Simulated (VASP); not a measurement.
A run of VASP 6.6.1 is set up as follows.

Contents of INCAR:

```
SYSTEM = TiAl16O24
  ALGO = Normal
  EDIFF = 1E-6
  ENCUT = 520
  GGA = PE
  GGA_COMPAT = .FALSE.
  ISIF = 2
  ISMEAR = -1
  LASPH = .TRUE.
  LCHARG = .TRUE.
  LELF = .TRUE.
  LREAL = Auto
  LVHAR = .TRUE.
  LWAVE = .FALSE.
  NBANDS = 128
  NELECT = 202.0
  NELM = 120
  PREC = Accurate
  SIGMA = 0.01
```

KPOINTS

```
k-points
0
G
  1 1 1
  0 0 0
```

The input POSCAR:

```
TiAl16O24
1.0
    2.4039417600      1.3879164200      4.3742070900
   -4.8078835200      2.7758328500      8.7484141900
    0.0000000000     -5.5516656900      8.7484141900
Al O Ti
16 24 1
Direct
    0.6122239146      0.3178651538      0.3365568577
    0.8357586470      0.4257730255      0.4255495615
    0.1357755011      0.0490850904      0.0810508195
    0.2816779060      0.1132174435      0.2351606099
    0.6876874588      0.3443986513      0.7946411135
    0.9276420681      0.4293081347      0.9075017414
    0.1396152331      0.0760070180      0.5789986702
    0.3538209764      0.1741776849      0.6838201892
    0.6644455111      0.8022732447      0.3292992346
    0.8286046539      0.9151056409      0.4385297026
    0.1190974756      0.6430763937      0.0343844409
    0.3586876499      0.6665159850      0.1815978305
    0.6504551674      0.8312548179      0.8205306465
    0.8273375471      0.9606666343      0.9146750996
    0.1561837586      0.5789266000      0.5656002455
    0.3467002199      0.6866545587      0.6697770393
    0.4276855862      0.0023112542      0.3995945770
    0.8952305535      0.1178443925      0.2787692212
    0.0027474516      0.3331182436      0.2634661160
    0.8410724394      0.2344185660     -0.0050312818
    0.2320722793      0.2831306620      0.4605839873
    0.5805566777      0.4668514601      0.1171500233
    0.4465564807      0.0306822683      0.8785011909
    0.9463398696      0.1420352488      0.7687006012
    0.0846210987      0.3810585646      0.7085820929
    0.7357601287      0.2105409781      0.5466961263
    0.2905264557      0.3088337463      0.9648611058
    0.5605225135      0.4867533641      0.6102632196
    0.4427017385      0.5203943037      0.3767704563
    0.9562458440      0.6223054915      0.2630811032
    0.0424385254      0.8607368972      0.2300244561
    0.7251502480      0.7219515508      0.0290469160
    0.2474088373      0.7854683709      0.4587755885
    0.5380014740      0.9690280954      0.1274610431
    0.4748257092      0.5403761011      0.8597538825
    0.9550765466      0.6384026114      0.7656293802
    0.0497702987      0.8752903189      0.7324453348
    0.7545616955      0.7119882077      0.5322762550
    0.2271528573      0.8127766040      0.9588232568
    0.5487082919      0.9782158319      0.6242027316
    1.3722185606      0.3607072622      0.0959805164
```

Potentials or basis: VASP PAW PBE potentials, release 64 (Al, O, Ti_sv).

The run is started by

```bash
$ cat potpaw_PBE.64/Al/POTCAR potpaw_PBE.64/O/POTCAR potpaw_PBE.64/Ti_sv/POTCAR > POTCAR
$ mpirun -np 1 vasp_gam > vasp.out
```

Question: Predict the largest force.

Answer: 0.124 eV/Å.

Forces in eV/Å, atoms in the order of the input:
```
Al  -0.003  0.016  0.015
Al  -0.011  0.012  0.025
Al   0.022  0.008 -0.011
Al   0.003  0.064 -0.006
Al   0.021 -0.017 -0.019
Al  -0.025  0.006 -0.007
Al  -0.003  0.013 -0.015
Al  -0.007  0.004 -0.008
Al  -0.020  0.000  0.000
Al  -0.005  0.011  0.011
Al   0.014 -0.038 -0.053
Al  -0.006 -0.002 -0.004
Al  -0.015 -0.007 -0.021
Al   0.009 -0.006 -0.014
Al  -0.003 -0.009 -0.022
Al   0.007  0.001  0.015
O    0.001 -0.003 -0.001
O   -0.022 -0.012  0.001
O   -0.064  0.023  0.049
O   -0.002  0.004 -0.033
O    0.010  0.006 -0.017
O    0.014  0.009  0.024
O   -0.004  0.004 -0.007
O   -0.011 -0.001  0.001
O   -0.012 -0.003 -0.001
O    0.008  0.022  0.010
O    0.018 -0.023 -0.011
O   -0.003 -0.019  0.009
O   -0.015 -0.007  0.007
O    0.003  0.004 -0.003
O   -0.003 -0.002  0.005
O    0.003  0.017  0.025
O   -0.003  0.000 -0.004
O    0.024  0.011 -0.002
O   -0.019 -0.018 -0.001
O   -0.002 -0.006 -0.001
O    0.007  0.003 -0.005
O    0.004 -0.012  0.004
O    0.011 -0.005 -0.017
O    0.004  0.007  0.000
Ti   0.075 -0.055  0.082
```

Caveat: the k points lie up to 1.22 Å⁻¹ apart, too coarse for converged energies, forces and pressures; the cell carries a net charge on a neutralising background, which shifts energy and pressure.

The PBE single point behind this (41 atoms in its input) took 5.1 min of wall time on one MPI rank of Intel Xeon 8481C. The host was shared with other jobs.
